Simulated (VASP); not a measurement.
# SrVO3 (Pm-3m) in VASP: a series of runs

The runs below take SrVO3 through single point, with PBEsol.

All numbers are computed with VASP 6.6.1; they aren't measurements. Logs are shortened: lines on timing, memory, paths and dates and some standing lists are left out, and cuts for length are marked.

### Step 1. The cell of the first run

It takes space group Pm-3m (No. 221, cubic). The conventional cell has a = 3.810 Å, b = 3.810 Å, c = 3.810 Å, α = 90.00°, β = 90.00°, γ = 90.00°. Sr (site symmetry m-3m) has 12 O at 2.69 Å and 8 V at 3.30 Å within 3.6 Å. V (site symmetry m-3m) has 6 O at 1.91 Å within 2.5 Å. O (site symmetry 4/mmm) has 2 V at 1.91 Å within 2.5 Å.

### Step 2. Single point, PBEsol, collinear spin, ferromagnetic start

The input, INCAR:

```
PREC = Accurate
ENCUT = 520
EDIFF = 1E-6
ISMEAR = 0
SIGMA = 0.1
LREAL = False
LASPH = True
NELM = 150
ALGO = Normal
ISIF = 2
LWAVE = False
LCHARG = True
ISPIN = 2
MAGMOM = 0 0.22 0 0 0
LORBIT = 11
LMAXMIX = 4
GGA = PS
LELF = True
LVHAR = True
NBANDS = 32
```

The input, KPOINTS:

```
regular mesh
0
Gamma
  10 10 10
```

The input, POSCAR:

```
SrVO3
1.0
    3.8103207711      0.0000000000      0.0000000000
    0.0000000000      3.8103207711      0.0000000000
    0.0000000000      0.0000000000      3.8103207711
Sr V O
1 1 3
Direct
    0.5000000000      0.5000000000      0.5000000000
    0.0000000000      0.0000000000      0.0000000000
    0.5000000000      0.0000000000      0.0000000000
    0.0000000000      0.5000000000      0.0000000000
    0.0000000000      0.0000000000      0.5000000000
```

Potentials or basis: VASP PAW PBE potentials, release 64 (Sr_sv, V_sv, O).

Launch:

```console
> cat potpaw_PBE.64/Sr_sv/POTCAR potpaw_PBE.64/V_sv/POTCAR potpaw_PBE.64/O/POTCAR > POTCAR
> mpirun -np 1 vasp_std > vasp.out
```

OUTCAR:

```text
PREC = Accurate
   ENCUT = 520
   EDIFF = 1E-6
   ISMEAR = 0
   LREAL = False
   LASPH = True
   NELM = 150
   ISIF = 2
   ISPIN = 2
   LORBIT = 11
   GGA = PS

 ion  position               nearest neighbor table
   1  0.500  0.500  0.500-   3 2.69   4 2.69   5 2.69   3 2.69   4 2.69   3 2.69   5 2.69   3 2.69
                             4 2.69   5 2.69   4 2.69   5 2.69   2 3.30   2 3.30   2 3.30   2 3.30
   2  0.000  0.000  0.000-   3 1.91   4 1.91   5 1.91   5 1.91   4 1.91   3 1.91   1 3.30   1 3.30
                             1 3.30   1 3.30   1 3.30   1 3.30   1 3.30   1 3.30
   3  0.500  0.000  0.000-   2 1.91   2 1.91   1 2.69   1 2.69   1 2.69   1 2.69
   4  0.000  0.500  0.000-   2 1.91   2 1.91   1 2.69   1 2.69   1 2.69   1 2.69
   5  0.000  0.000  0.500-   2 1.91   2 1.91   1 2.69   1 2.69   1 2.69   1 2.69

  LATTYP: Found a simple cubic cell.
 ALAT       =     3.8103207711

  Lattice vectors:

 A1 = (   3.8103207711,   0.0000000000,   0.0000000000)
 A2 = (   0.0000000000,   3.8103207711,   0.0000000000)
 A3 = (   0.0000000000,   0.0000000000,   3.8103207711)

Analysis of symmetry for initial positions (statically):
=====================================================================
 Subroutine PRICEL returns:
 Original cell was already a primitive cell.

 Routine SETGRP: Setting up the symmetry group for a
 simple cubic supercell.

 Subroutine GETGRP returns: Found 48 space group operations
 (whereof 48 operations were pure point group operations)
 out of a pool of 48 trial point group operations.

The static configuration has the point symmetry O_h .

Analysis of symmetry for dynamics (positions and initial velocities):
=====================================================================
 Subroutine PRICEL returns:
 Original cell was already a primitive cell.

 Routine SETGRP: Setting up the symmetry group for a
 simple cubic supercell.

 Subroutine GETGRP returns: Found 48 space group operations
 (whereof 48 operations were pure point group operations)
 out of a pool of 48 trial point group operations.

The dynamic configuration has the point symmetry O_h .

Analysis of structural, dynamic, and magnetic symmetry:
=====================================================================
 Subroutine PRICEL returns:
 Original cell was already a primitive cell.

 Routine SETGRP: Setting up the symmetry group for a
 simple cubic supercell.

 Subroutine GETGRP returns: Found 48 space group operations
[... 137 lines left out ...]
   IVDW    =     0    specifies the selected vdW correction
   LEPSILON=     F    determine dielectric tensor
   LRPA    =     F    only Hartree local field effects (RPA)
 spin polarized calculation
 Gauss-broadening in eV      SIGMA  =   0.10
  energy-cutoff  :      520.00
  volume of cell :       55.32
 maximum number of plane-waves:      1504
   NGX = 15   NGY = 15   NGZ = 15

 number of electron      40.9999961 magnetization       0.2717813

 Free energy of the ion-electron system (eV)
  ---------------------------------------------------
  ext. energy  EPLUGINS =         0.00000000
  ---------------------------------------------------
  free energy    TOTEN  =       -41.38600183 eV

  energy without entropy =      -41.37753927  energy(sigma->0) =      -41.38177055

 E-fermi :   6.4208     XC(G=0): -11.9758

 val. band max:        6.4082597266   @ k =   0.2000   0.1000   0.0000
 cond. band min:       6.4214093877   @ k =   0.3000   0.2000   0.0000
 fundamental gap:      0.0131496611
 Fermi energy:         6.4208150800

 spin component 1

 k-point     1 :       0.0000    0.0000    0.0000
  band No.  band energies     occupation
      1     -59.2884      1.00000
      2     -33.2535      1.00000
      3     -33.2535      1.00000
      4     -33.2535      1.00000
      5     -27.9773      1.00000
      6     -13.4405      1.00000
[... 829 lines left out ...]
     31      14.2432      0.00000
     32      19.4008      0.00000

 [... further k-points ...]

 spin component 2

 k-point     1 :       0.0000    0.0000    0.0000
  band No.  band energies     occupation
      1     -59.0263      1.00000
      2     -32.9968      1.00000
      3     -32.9968      1.00000
      4     -32.9968      1.00000
      5     -27.9771      1.00000
      6     -13.4301      1.00000
[... 829 lines left out ...]
     31      14.2556      0.00000
     32      19.4485      0.00000

 [... further k-points ...]

------------------------ aborting loop because EDIFF is reached ----------------------------------------

  FORCE on cell =-STRESS in cart. coord.  units (eV):
  Direction    XX          YY          ZZ          XY          YZ          ZX
  --------------------------------------------------------------------------------------
  -------------------------------------------------------------------------------------
  Total        0.3146408      0.3146408      0.3146408     -0.0000000     -0.0000000      0.0000000
  in kB        9.1125724      9.1125724      9.1125724     -0.0000000     -0.0000000      0.0000000
  external PRESSURE =       9.1125724 kB  Pullay stress =       0.0000000 kB

 VOLUME and BASIS-vectors are now :
 -----------------------------------------------------------------------------
  energy-cutoff  :      520.00
  volume of cell :       55.32
      direct lattice vectors                 reciprocal lattice vectors
     3.810320771  0.000000000  0.000000000     0.262445096  0.000000000  0.000000000
     0.000000000  3.810320771  0.000000000     0.000000000  0.262445096  0.000000000
     0.000000000  0.000000000  3.810320771     0.000000000  0.000000000  0.262445096

 POSITION                                       TOTAL-FORCE (eV/Angst)
 -----------------------------------------------------------------------------------
      1.90516      1.90516      1.90516         0.000000      0.000000      0.000000
      0.00000      0.00000      0.00000         0.000000      0.000000      0.000000
      1.90516      0.00000      0.00000         0.000000      0.000000      0.000000
      0.00000      1.90516      0.00000         0.000000      0.000000      0.000000
      0.00000      0.00000      1.90516         0.000000      0.000000      0.000000
 -----------------------------------------------------------------------------------
    total drift:                               -0.000000      0.000000     -0.000000

  FREE ENERGIE OF THE ION-ELECTRON SYSTEM (eV)
  ---------------------------------------------------
  free  energy   TOTEN  =       -41.3860018344 eV

  energy  without entropy=      -41.3775392686  energy(sigma->0) =      -41.38177055

 total charge

# of ion       s       p       d       tot
------------------------------------------
    1        1.999   5.771   0.234   8.005
    2        2.298   6.376   3.003  11.677
    3        1.560   3.474   0.000   5.034
    4        1.560   3.474   0.000   5.034
    5        1.560   3.474   0.000   5.034
--------------------------------------------------
tot          8.978  22.569   3.238  34.784

 magnetization (x)

# of ion       s       p       d       tot
------------------------------------------
    1       -0.000  -0.000   0.001   0.000
    2        0.002   0.002   0.247   0.251
    3       -0.000  -0.000   0.000  -0.001
    4       -0.000  -0.000   0.000  -0.001
    5       -0.000  -0.000   0.000  -0.001
--------------------------------------------------
tot          0.001   0.001   0.248   0.249
```

OSZICAR:

```text
N       E                     dE             d eps       ncg     rms          rms(c)
DAV:   1     0.372296379218E+03    0.37230E+03   -0.21213E+04  7176   0.133E+03
DAV:   2    -0.279714953112E+02   -0.40027E+03   -0.38298E+03  8528   0.389E+02
DAV:   3    -0.505219177853E+02   -0.22550E+02   -0.22328E+02  9528   0.964E+01
DAV:   4    -0.512308006414E+02   -0.70888E+00   -0.70765E+00 10088   0.115E+01
DAV:   5    -0.512379041466E+02   -0.71035E-02   -0.71032E-02  8904   0.108E+00    0.418E+01
DAV:   6    -0.430470177274E+02    0.81909E+01   -0.43251E+01  7776   0.561E+01    0.179E+01
DAV:   7    -0.420629986998E+02    0.98402E+00   -0.18368E+01  7480   0.385E+01    0.188E+01
DAV:   8    -0.413844363468E+02    0.67856E+00   -0.21479E+00  7936   0.134E+01    0.365E+00
DAV:   9    -0.414097082855E+02   -0.25272E-01   -0.11396E-01  9712   0.224E+00    0.191E+00
DAV:  10    -0.413854784513E+02    0.24230E-01   -0.90355E-02  7792   0.278E+00    0.393E-01
DAV:  11    -0.413858684915E+02   -0.39004E-03   -0.35638E-03  8608   0.363E-01    0.261E-01
DAV:  12    -0.413860673582E+02   -0.19887E-03   -0.41749E-04  8912   0.127E-01    0.160E-01
DAV:  13    -0.413860328057E+02    0.34552E-04   -0.34295E-04  8512   0.134E-01    0.746E-02
DAV:  14    -0.413859994357E+02    0.33370E-04   -0.91061E-05  8144   0.803E-02    0.211E-02
DAV:  15    -0.413860012932E+02   -0.18575E-05   -0.73723E-06  8568   0.163E-02    0.147E-02
DAV:  16    -0.413860038531E+02   -0.25600E-05   -0.58865E-06  7016   0.160E-02    0.204E-02
DAV:  17    -0.413860020679E+02    0.17852E-05   -0.29639E-06  6776   0.155E-02    0.674E-03
DAV:  18    -0.413860018344E+02    0.23350E-06   -0.92101E-07  4400   0.800E-03
   1 F= -.41386002E+02 E0= -.41381771E+02  d E =-.846257E-02  mag=     0.2717
```

stdout:

```text
POSCAR found type information on POSCAR SrV O
 POSCAR found :  3 types and       5 ions
 scaLAPACK will be used
 -----------------------------------------------------------------------------
|                                                                             |
|                                                                             |
|     You enforced a specific xc type in the INCAR file but a different       |
|     I HOPE YOU KNOW WHAT YOU ARE DOING!                                     |
|                                                                             |
 -----------------------------------------------------------------------------

 LDA part: xc-table for (Slater+PW92), standard interpolation
 POSCAR, INCAR and KPOINTS ok, starting setup
 FFT: planning ... GRIDC
 FFT: planning ... GRID_SOFT
 FFT: planning ... GRID
 WAVECAR not read
 entering main loop
```

Run time: 93 s. Hardware: 1 thread of Intel Xeon 6975P-C (Granite Rapids), shared host; peak memory 0.28 GiB.

What came out:

| Quantity | Value |
| --- | --- |
| Free energy | -41.3860 eV |
| Pressure | 0.9 GPa |
| Net moment | 0.27 μB per cell |
| Site moments | Sr +0.00; V +0.25; O -0.00 μB |
| Valence electrons inside the program's atomic spheres | Sr 8.01; V 11.68; O 5.03 |

Caveat: a moment this small can come from the mesh or the smearing; the PAW data sets were made with another functional, which shifts forces and pressure a little; semilocal functionals often make such compounds metallic where correlation or magnetic order opens a gap, which also shifts bond lengths. With open d or f shells a metallic result of PBEsol can be an artefact of self-interaction; +U or a hybrid may open a gap.

[end of part 1 of 2]
